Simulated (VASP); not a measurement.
# LaReN3 (Pm-3m) in VASP: notebook

LaReN3 is run at these levels: LDA; tasks: single point, relaxation of cell and atoms.

All numbers are computed with VASP 6.6.1; they aren't measurements. Logs are shortened: lines on timing, memory, paths and dates and some standing lists are left out, and cuts for length are marked.

**1. The cell of the first run**

Symmetry: Pm-3m, No. 221, cubic system. Conventional cell: a = 3.857 Å, b = 3.857 Å, c = 3.857 Å, α = 90.00°, β = 90.00°, γ = 90.00°. La (site symmetry m-3m) has 12 N at 2.73 Å and 8 Re at 3.34 Å within 3.6 Å. Re (site symmetry m-3m) has 6 N at 1.93 Å within 2.6 Å. Within 2.6 Å of N (site symmetry 4/mmm) lie 2 Re at 1.93 Å.

**2. Single point, LDA**

Contents of INCAR:

```
SYSTEM = LaReN3
  ALGO = Normal
  EDIFF = 1E-6
  ENCUT = 600
  GGA_COMPAT = .False.
  ISIF = 2
  ISMEAR = -1
  LASPH = .True.
  LCHARG = .False.
  LMAXMIX = 6
  LREAL = .False.
  LWAVE = .False.
  NBANDS = 24
  NELM = 200
  PREC = Accurate
  SIGMA = 0.1
```

Contents of KPOINTS:

```
k-points
0
Gamma
  7 7 7
  0 0 0
```

Contents of POSCAR:

```
LaReN3
1.0
    3.8574138288      0.0000000000      0.0000000000
    0.0000000000      3.8574138288      0.0000000000
    0.0000000000      0.0000000000      3.8574138288
La Re N
1 1 3
Direct
    0.0000000000      0.0000000000      0.0000000000
    0.5000000000      0.5000000000      0.5000000000
    0.0000000000      0.5000000000      0.5000000000
    0.5000000000      0.0000000000      0.5000000000
    0.5000000000      0.5000000000      0.0000000000
```

Potentials or basis: VASP PAW LDA potentials, release 64 (La, Re, N).

The run is started by

```
$ cat potpaw_LDA.64/La/POTCAR potpaw_LDA.64/Re/POTCAR potpaw_LDA.64/N/POTCAR > POTCAR
$ mpirun -np 1 vasp_std > vasp.out
```

OUTCAR:

```text
SYSTEM = LaReN3
   EDIFF = 1E-6
   ENCUT = 600
   ISIF = 2
   ISMEAR = -1
   LASPH = .True.
   LREAL = .False.
   NELM = 200
   PREC = Accurate

 ion  position               nearest neighbor table
   1  0.000  0.000  0.000-   3 2.73   4 2.73   5 2.73   3 2.73   4 2.73   3 2.73   5 2.73   3 2.73
                             4 2.73   5 2.73   4 2.73   5 2.73   2 3.34   2 3.34   2 3.34   2 3.34
   2  0.500  0.500  0.500-   3 1.93   4 1.93   5 1.93   5 1.93   4 1.93   3 1.93   1 3.34   1 3.34
                             1 3.34   1 3.34   1 3.34   1 3.34   1 3.34   1 3.34
   3  0.000  0.500  0.500-   2 1.93   2 1.93   1 2.73   1 2.73   1 2.73   1 2.73
   4  0.500  0.000  0.500-   2 1.93   2 1.93   1 2.73   1 2.73   1 2.73   1 2.73
   5  0.500  0.500  0.000-   2 1.93   2 1.93   1 2.73   1 2.73   1 2.73   1 2.73

  LATTYP: Found a simple cubic cell.
 ALAT       =     3.8574138288

  Lattice vectors:

 A1 = (   3.8574138288,   0.0000000000,   0.0000000000)
 A2 = (   0.0000000000,   3.8574138288,   0.0000000000)
 A3 = (   0.0000000000,   0.0000000000,   3.8574138288)

Analysis of symmetry for initial positions (statically):
=====================================================================
 Subroutine PRICEL returns:
 Original cell was already a primitive cell.

 Routine SETGRP: Setting up the symmetry group for a
 simple cubic supercell.

 Subroutine GETGRP returns: Found 48 space group operations
 (whereof 48 operations were pure point group operations)
 out of a pool of 48 trial point group operations.

The static configuration has the point symmetry O_h .

Analysis of symmetry for dynamics (positions and initial velocities):
=====================================================================
 Subroutine PRICEL returns:
 Original cell was already a primitive cell.

 Routine SETGRP: Setting up the symmetry group for a
 simple cubic supercell.

 Subroutine GETGRP returns: Found 48 space group operations
 (whereof 48 operations were pure point group operations)
 out of a pool of 48 trial point group operations.

The dynamic configuration has the point symmetry O_h .

 Subroutine INISYM returns: Found 48 space group operations
 (whereof 48 operations are pure point group operations),
 and found     1 'primitive' translations

----------------------------------------------------------------------------------------

                                     Primitive cell

  volume of cell :      57.3969

  direct lattice vectors                    reciprocal lattice vectors
     3.857413829  0.000000000  0.000000000     0.259241047  0.000000000  0.000000000
     0.000000000  3.857413829  0.000000000     0.000000000  0.259241047  0.000000000
     0.000000000  0.000000000  3.857413829     0.000000000  0.000000000  0.259241047

  length of vectors
     3.857413829  3.857413829  3.857413829     0.259241047  0.259241047  0.259241047

  position of ions in fractional coordinates (direct lattice)
     0.000000000  0.000000000  0.000000000
     0.500000000  0.500000000  0.500000000
     0.000000000  0.500000000  0.500000000
     0.500000000  0.000000000  0.500000000
     0.500000000  0.500000000  0.000000000

  ion indices of the primitive-cell ions
   primitive index   ion index
                 1           1
                 2           2
                 3           3
                 4           4
                 5           5

----------------------------------------------------------------------------------------

 KPOINTS: k-points

Automatic generation of k-mesh.
 Grid dimensions read from file:
 generate k-points for:    7    7    7

 Generating k-lattice:

  Cartesian coordinates                     Fractional coordinates (reciprocal lattice)
     0.037034435  0.000000000  0.000000000     0.142857143  0.000000000  0.000000000
     0.000000000  0.037034435  0.000000000     0.000000000  0.142857143  0.000000000
     0.000000000  0.000000000  0.037034435     0.000000000  0.000000000  0.142857143

  Length of vectors
     0.037034435  0.037034435  0.037034435

[... 44 lines left out ...]
 maximum number of plane-waves:      1935
 NGX is ok and might be reduce to    32

 number of electron      32.9999997 magnetization

 Free energy of the ion-electron system (eV)
  ---------------------------------------------------
  ext. energy  EPLUGINS =         0.00000000
  ---------------------------------------------------
  free energy    TOTEN  =       -51.09292769 eV

  energy without entropy =      -51.06441397  energy(sigma->0) =      -51.07867083

 E-fermi :   9.6470     XC(G=0): -12.7310

 val. band max:        9.5612828189   @ k =   0.4286   0.1429   0.1429
 cond. band min:      10.3496043874   @ k =   0.2857   0.1429   0.0000
 fundamental gap:      0.7883215685
 Fermi energy:         9.6470078761

 k-point     1 :       0.0000    0.0000    0.0000
  band No.  band energies     occupation
      1     -22.0608      2.00000
      2      -6.6226      2.00000
      3      -5.8035      2.00000
      4      -5.8035      2.00000
      5      -5.8035      2.00000
      6      -5.1324      2.00000
[... 16 lines left out ...]
     23      13.0787      0.00000
     24      13.0787      0.00000

 k-point     2 :       0.1429    0.0000    0.0000
  band No.  band energies     occupation
      1     -22.0456      2.00000
      2      -7.1467      2.00000
      3      -5.7838      2.00000
      4      -5.7838      2.00000
      5      -5.5459      2.00000
      6      -5.1101      2.00000
[... 16 lines left out ...]
     23      13.0391      0.00000
     24      13.0407      0.00000

 k-point     3 :       0.2857    0.0000    0.0000
  band No.  band energies     occupation
      1     -22.0111      2.00000
      2      -7.8541      2.00000
      3      -5.7391      2.00000
      4      -5.7391      2.00000
      5      -5.0591      2.00000
      6      -4.8804      2.00000
[... 16 lines left out ...]
     23      12.9811      0.00000
     24      12.9811      0.00000
[... 406 lines left out ...]
 k-point    19 :       0.4286    0.4286    0.2857
  band No.  band energies     occupation
      1     -21.8849      2.00000
      2      -6.8690      2.00000
      3      -6.7447      2.00000
      4      -6.2054      2.00000
      5      -4.6711      2.00000
      6      -3.5080      2.00000
[... 16 lines left out ...]
     23      13.0374      0.00000
     24      13.0768      0.00000

 k-point    20 :       0.4286    0.4286    0.4286
  band No.  band energies     occupation
      1     -21.8634      2.00000
      2      -6.6174      2.00000
      3      -6.5130      2.00000
      4      -6.5130      2.00000
      5      -3.9660      2.00000
      6      -3.9660      2.00000
[... 16 lines left out ...]
     23      13.3633      0.00000
     24      13.3709      0.00000

------------------------ aborting loop because EDIFF is reached ----------------------------------------

  FORCE on cell =-STRESS in cart. coord.  units (eV):
  Direction    XX          YY          ZZ          XY          YZ          ZX
  --------------------------------------------------------------------------------------
  -------------------------------------------------------------------------------------
  Total        4.9138423      4.9138423      4.9138423      0.0000000     -0.0000000      0.0000000
  in kB      137.1649336    137.1649336    137.1649336      0.0000000     -0.0000000      0.0000000
  external PRESSURE =     137.1649336 kB  Pullay stress =       0.0000000 kB

 VOLUME and BASIS-vectors are now :
 -----------------------------------------------------------------------------
  energy-cutoff  :      600.00
  volume of cell :       57.40
      direct lattice vectors                 reciprocal lattice vectors
     3.857413829  0.000000000  0.000000000     0.259241047  0.000000000  0.000000000
     0.000000000  3.857413829  0.000000000     0.000000000  0.259241047  0.000000000
     0.000000000  0.000000000  3.857413829     0.000000000  0.000000000  0.259241047

 POSITION                                       TOTAL-FORCE (eV/Angst)
 -----------------------------------------------------------------------------------
      0.00000      0.00000      0.00000         0.000000      0.000000      0.000000
      1.92871      1.92871      1.92871         0.000000      0.000000      0.000000
      0.00000      1.92871      1.92871         0.000000      0.000000      0.000000
      1.92871      0.00000      1.92871         0.000000      0.000000      0.000000
      1.92871      1.92871      0.00000         0.000000      0.000000      0.000000
 -----------------------------------------------------------------------------------
    total drift:                                0.000000     -0.000000     -0.000000

  FREE ENERGIE OF THE ION-ELECTRON SYSTEM (eV)
  ---------------------------------------------------
  free  energy   TOTEN  =       -51.0929276878 eV

  energy  without entropy=      -51.0644139730  energy(sigma->0) =      -51.07867083
```

Run time: 62 s. Hardware: 1 thread of Intel Xeon 8481C, shared host; peak memory 0.18 GiB.

What came out:

```yaml
Free_energy: -51.0929 eV
Pressure: 13.7 GPa
Band_gap_on_the_k_mesh: zero (an odd number of electrons rules out a gap without spin polarisation)
```

Levels at points of the mesh, in eV from the Fermi level:
```tsv
k point	band 13	band 14	band 15	band 16	band 17	band 18	band 19	band 20
(0.00, 0.00, 0.00)	-2.55	-2.33	-2.33	-2.33	-0.44	-0.44	-0.44	1.32
```

Caveat: the cell stands under pressure; spin-orbit coupling is left out, which moves the levels of the heavy elements; an odd number of electrons without spin polarisation forces a metal; a magnetic or distorted state may lie lower.

**3. Relaxation of cell and atoms, LDA, target pressure -2 GPa, at which the enthalpy is minimised**

This run uses another cell than the first one, of 12.37 Å³/atom.

Contents of INCAR:

```
  PREC = Accurate
  ENCUT = 600
  EDIFF = 1E-7
  ISMEAR = -1
  SIGMA = 0.1
  LREAL = False
  LASPH = True
  NELM = 200
  ALGO = Normal
  ISIF = 3
  LWAVE = False
  LCHARG = False
  GGA = CA
  IBRION = 2
  NSW = 50
  EDIFFG = -0.01
  PSTRESS = -20.0
  GGA_COMPAT = False
  NELMIN = 4
  LMAXMIX = 6
```

Contents of KPOINTS:

```
Automatic mesh
0
Gamma
  7 7 7
```

POSCAR: that of step 2 with these lines changed.

```diff
@@ -2,5 +2,5 @@
 1.0
-    3.8574138288      0.0000000000      0.0000000000
-    0.0000000000      3.8574138288      0.0000000000
-    0.0000000000      0.0000000000      3.8574138288
+    3.9548900000      0.0000000000      0.0000000000
+    0.0000000000      3.9548900000      0.0000000000
+    0.0000000000      0.0000000000      3.9548900000
 La Re N
```

Potentials or basis: VASP PAW LDA potentials, release 64 (La, Re, N).

The run is started by

```
$ cat potpaw_LDA.64/La/POTCAR potpaw_LDA.64/Re/POTCAR potpaw_LDA.64/N/POTCAR > POTCAR
$ mpirun -np 1 vasp_std > vasp.out
```

Wall time 79 s (1 thread of Intel Xeon 8481C, shared host); peak memory 0.19 GiB.

Results (log left out):

| Quantity | Value |
| --- | --- |
| Free energy | -51.1988 eV |
| Relaxed volume | 12.07 Å³/atom |
| Relaxed cell | a = 3.923 Å, b = 3.923 Å, c = 3.923 Å, α = 90.00°, β = 90.00°, γ = 90.00° |
| Space group after relaxing (to 0.1 Å) | Pm-3m (No. 221) |
| Energy change on relaxing (the run minimises the enthalpy) | -10.1 meV/atom |
| Ionic steps | 3 |
| Pressure after relaxing | -2.1 GPa |
| Band gap on the k mesh | zero (an odd number of electrons rules out a gap without spin polarisation) |

Step by step:
```csv
step,energy change (eV),largest force (eV/Å),pressure (GPa),volume (Å³)
1,0.0000,0.0000,-8.59,61.86
2,0.0486,0.0000,13.59,57.41
3,-0.0506,0.0000,-2.12,60.36
```

Final structure:
```
La Re N
1.0
     3.92278    0.00000    0.00000
     0.00000    3.92278    0.00000
     0.00000    0.00000    3.92278
La Re N
1 1 3
Direct
  0.00000 0.00000 0.00000
  0.50000 0.50000 0.50000
  0.00000 0.50000 0.50000
  0.50000 0.00000 0.50000
  0.50000 0.50000 0.00000
```

Levels at points of the mesh, in eV from the Fermi level:
```tsv
k point	band 12	band 13	band 14	band 15	band 16	band 17	band 18	band 19	band 20
(0.00, 0.00, 0.00)	-2.41	-2.41	-2.14	-2.14	-2.14	-0.44	-0.44	-0.44	1.35
```

Caveat: the cell is relaxed towards a set pressure, so the run minimises the enthalpy, not the energy; spin-orbit coupling is left out, which moves the levels of the heavy elements; an odd number of electrons without spin polarisation forces a metal; a magnetic or distorted state may lie lower.

**4. Single point, LDA**

This run uses another cell than the first one, of 11.66 Å³/atom.

Contents of INCAR:

```
PREC = Accurate ; ENCUT = 600
EDIFF = 1E-6 ; ISMEAR = -1
SIGMA = 0.1 ; LREAL = False
LASPH = True ; NELM = 200
ALGO = Normal ; ISIF = 2
LWAVE = False ; LCHARG = False
GGA = CA ; NBANDS = 24
GGA_COMPAT = False ; LMAXMIX = 6
```

KPOINTS is that of step 3.

POSCAR: that of step 3 with these lines changed.

```diff
@@ -2,5 +2,5 @@
 1.0
-    3.9548900000      0.0000000000      0.0000000000
-    0.0000000000      3.9548900000      0.0000000000
-    0.0000000000      0.0000000000      3.9548900000
+    3.8774553899      0.0000000000      0.0000000000
+    0.0000000000      3.8774553899      0.0000000000
+    0.0000000000      0.0000000000      3.8774553899
 La Re N
```

The run is started by

```
$ cat potpaw_LDA.64/La/POTCAR potpaw_LDA.64/Re/POTCAR potpaw_LDA.64/N/POTCAR > POTCAR
$ mpirun -np 1 vasp_std > vasp.out
```

It took 34 s on 1 thread of Intel Xeon 8481C, shared host; peak memory 0.19 GiB.

Results (log left out):

| Property | Result |
| --- | --- |
| Free energy | -51.1560 eV |
| Pressure | 8.5 GPa |
| Band gap on the k mesh | zero (an odd number of electrons rules out a gap without spin polarisation) |

Levels at points of the mesh, in eV from the Fermi level:
```
           k point  band 14  band 15  band 16  band 17  band 18  band 19
(0.00, 0.00, 0.00)    -2.27    -2.27    -2.27    -0.44    -0.44    -0.44
```

Caveat: the cell stands under pressure; spin-orbit coupling is left out, which moves the levels of the heavy elements; an odd number of electrons without spin polarisation forces a metal; a magnetic or distorted state may lie lower.

**5. Relaxation of cell and atoms, LDA, target pressure 10 GPa, at which the enthalpy is minimised**

This run uses another cell than the first one, of 12.37 Å³/atom.

Contents of INCAR:

```
PREC     = Accurate       # precision mode
ENCUT    = 600            # plane-wave cutoff, eV
EDIFF    = 1E-7           # SCF threshold, eV
ISMEAR   = -1             # smearing method
SIGMA    = 0.1            # smearing width, eV
LREAL    = F              # projectors in reciprocal space
LASPH    = T              # aspherical terms in the spheres
NELM     = 200            # most SCF steps
ALGO     = Normal         # electronic algorithm
ISIF     = 3              # what is computed and relaxed
LWAVE    = F              # write WAVECAR
LCHARG   = F              # write CHGCAR
GGA      = CA             # functional
IBRION   = 2              # ionic algorithm
NSW      = 50             # ionic steps
EDIFFG   = -0.01          # ionic threshold
PSTRESS  = 100.0        
GGA_COMPAT= F            
NELMIN   = 4            
LMAXMIX  = 6              # l up to which the mixer works
```

Contents of KPOINTS:

```
regular mesh
0
Gamma
  7 7 7
```

POSCAR: that of step 4 with these lines changed.

```diff
@@ -2,5 +2,5 @@
 1.0
-    3.8774553899      0.0000000000      0.0000000000
-    0.0000000000      3.8774553899      0.0000000000
-    0.0000000000      0.0000000000      3.8774553899
+    3.9548900000      0.0000000000      0.0000000000
+    0.0000000000      3.9548900000      0.0000000000
+    0.0000000000      0.0000000000      3.9548900000
 La Re N
```

The run is started by

```
$ cat potpaw_LDA.64/La/POTCAR potpaw_LDA.64/Re/POTCAR potpaw_LDA.64/N/POTCAR > POTCAR
$ mpirun -np 1 vasp_std > vasp.out
```

Wall time 92 s (1 thread of Intel Xeon 8481C, shared host); peak memory 0.2 GiB.

The run converged. Its results:

| Quantity | Value |
| --- | --- |
| Free energy | -51.1443 eV |
| Relaxed volume | 11.60 Å³/atom |
| Relaxed cell | a = 3.871 Å, b = 3.871 Å, c = 3.871 Å, α = 90.00°, β = 90.00°, γ = 90.00° |
| Space group after relaxing (to 0.1 Å) | Pm-3m (No. 221) |
| Energy change on relaxing (the run minimises the enthalpy) | +0.8 meV/atom |
| Ionic steps | 7 |
| Pressure after relaxing | 10.0 GPa |
| Band gap on the k mesh | zero (an odd number of electrons rules out a gap without spin polarisation) |

Step by step:
| step | energy change (eV) | largest force (eV/Å) | pressure (GPa) | volume (Å³) |
| --- | --- | --- | --- | --- |
| 1 | 0.0000 | 0.0000 | -8.59 | 61.86 |
| 2 | 2.0608 | 0.0000 | 79.52 | 49.88 |
| 3 | -0.0084 | 0.0000 | 8.81 | 58.23 |
| 4 | 0.0016 | 0.0000 | 9.79 | 58.06 |
| 5 | 0.0062 | 0.0000 | 10.22 | 57.98 |
| 6 | -0.0007 | 0.0000 | 9.57 | 58.10 |
| 7 | 0.0039 | 0.0000 | 10.00 | 58.02 |

Final structure:
```cif
data_structure
_symmetry_space_group_name_H-M 'P 1'
_symmetry_Int_Tables_number 1
_cell_length_a 3.8713
_cell_length_b 3.8713
_cell_length_c 3.8713
_cell_angle_alpha 90.000
_cell_angle_beta 90.000
_cell_angle_gamma 90.000
_cell_volume 58.02
loop_
_atom_site_label
_atom_site_type_symbol
_atom_site_fract_x
_atom_site_fract_y
_atom_site_fract_z
_atom_site_occupancy
La1 La 0.00000 0.00000 0.00000 1
Re1 Re 0.50000 0.50000 0.50000 1
N1 N 0.00000 0.50000 0.50000 1
N2 N 0.50000 0.00000 0.50000 1
N3 N 0.50000 0.50000 0.00000 1
```

Levels at points of the mesh, in eV from the Fermi level:
```csv
k point,band 12,band 13,band 14,band 15,band 16,band 17,band 18,band 19,band 20
"(0.00, 0.00, 0.00)",-2.52,-2.52,-2.29,-2.29,-2.29,-0.44,-0.44,-0.44,1.33
```

Caveat: the cell is relaxed towards a set pressure, so the run minimises the enthalpy, not the energy; spin-orbit coupling is left out, which moves the levels of the heavy elements; an odd number of electrons without spin polarisation forces a metal; a magnetic or distorted state may lie lower.

**6. Summary**

| task | cell | gap on the mesh (eV) | pressure (GPa) |
| --- | --- | --- | --- |
| single point | a = 3.857 Å, 5 atoms | none | 13.7 |
| relaxation of cell and atoms | relaxed to -2 GPa from a = 3.955 Å, 5 atoms | none | -2.1 |
| single point | a = 3.877 Å, 5 atoms | none | 8.5 |
| relaxation of cell and atoms | relaxed to 10 GPa from a = 3.955 Å, 5 atoms | none | 10.0 |

Alike in all rows: level LDA; potentials or basis VASP PAW LDA potentials, release 64 (La, Re, N); no spin polarisation; k mesh 7 × 7 × 7; cutoff (eV) 600; smearing fermi-dirac 0.1 eV.

Caveats: spin-orbit coupling is left out, which moves the levels of the heavy elements; an odd number of electrons without spin polarisation forces a metal; a magnetic or distorted state may lie lower; the cell stands under pressure (at least some runs); the cell is relaxed towards a set pressure, so the run minimises the enthalpy, not the energy (at least some runs).

Total energies depend on the potentials used, so only differences within one code and one set of settings carry meaning.

The gap in the log of VASP goes by the Fermi energy; the results here count the filled bands.